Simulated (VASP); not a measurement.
Na3Cl: single point with PBEsol

Crystal: Na3Cl.

```
CELL_PARAMETERS angstrom
3.46428 0.00000 -0.02503
0.00000 3.40121 0.00000
-0.06812 0.00000 9.31364
ATOMIC_POSITIONS crystal
Na 0.99270 0.00000 0.49909
Na 0.50462 0.50000 0.82656
Na 0.49502 0.50000 0.17726
Cl 0.00766 0.00000 0.99709
```

This cell differs from its parent crystal: strained and its atoms moved.

```
Program                : VASP 6.6.1
Task                   : single point
Functional             : PBEsol
Potentials or basis    : VASP PAW PBE potentials, release 64 (Na_pv, Cl)
Cutoff                 : 520 eV
k mesh                 : 12 × 12 × 4
Occupations            : gaussian, width 0.1 eV
Spin                   : no spin polarisation
Dipole correction      : no
Further INCAR settings : ALGO = Normal; EDIFF = 1e-07; NBANDS = 22
```

* Pressure: 0.9 GPa
* Largest force: 0.132 eV/Å
* Band gap on the k mesh: zero (bands 14 and 15 overlap by 3.80 eV)

Forces in eV/Å, atoms in the order of the input:
```
Na   0.006  0.000  0.010
Na  -0.004  0.000 -0.132
Na   0.015  0.000  0.089
Cl  -0.017  0.000  0.033
```

Stress tensor (GPa, compression positive):
```
0.51 0.00 0.09
0.00 1.28 0.00
0.09 0.00 0.90
```

Levels at points of the mesh, in eV from the Fermi level:
| k point | band 11 | band 12 | band 13 | band 14 | band 15 | band 16 | band 17 | band 18 |
| --- | --- | --- | --- | --- | --- | --- | --- | --- |
| (0.00, 0.00, 0.00) | -6.15 | -4.42 | -4.25 | -2.94 | -0.66 | 0.78 | 3.35 | 5.08 |
| (0.50, 0.00, 0.00) | -6.83 | -5.50 | -4.00 | 0.18 | 0.23 | 1.14 | 2.04 | 3.88 |
| (0.00, 0.50, 0.00) | -6.84 | -5.45 | -4.12 | 0.28 | 0.34 | 1.25 | 2.13 | 3.90 |
| (0.50, 0.50, 0.00) | -6.26 | -6.19 | -5.06 | 2.14 | 3.06 | 3.06 | 3.29 | 3.29 |
| (0.00, 0.00, 0.50) | -6.17 | -4.42 | -4.25 | -2.57 | -1.60 | 2.29 | 2.61 | 5.09 |
| (0.50, 0.00, 0.50) | -6.83 | -5.50 | -4.00 | -0.03 | 0.59 | 1.23 | 1.91 | 2.99 |
| (0.00, 0.50, 0.50) | -6.84 | -5.45 | -4.12 | 0.08 | 0.71 | 1.31 | 2.02 | 3.08 |
| (0.50, 0.50, 0.50) | -6.26 | -6.19 | -5.06 | 2.20 | 2.68 | 2.68 | 3.28 | 4.20 |

Wall time 3 min on 1 thread of AMD EPYC 9R45 96-Core Processor (Zen 5) (shared host), peak memory 0.42 GiB.

Caveat: the cell differs from its parent crystal (strained and its atoms moved); the PAW data sets were made with another functional, which shifts forces and pressure a little.
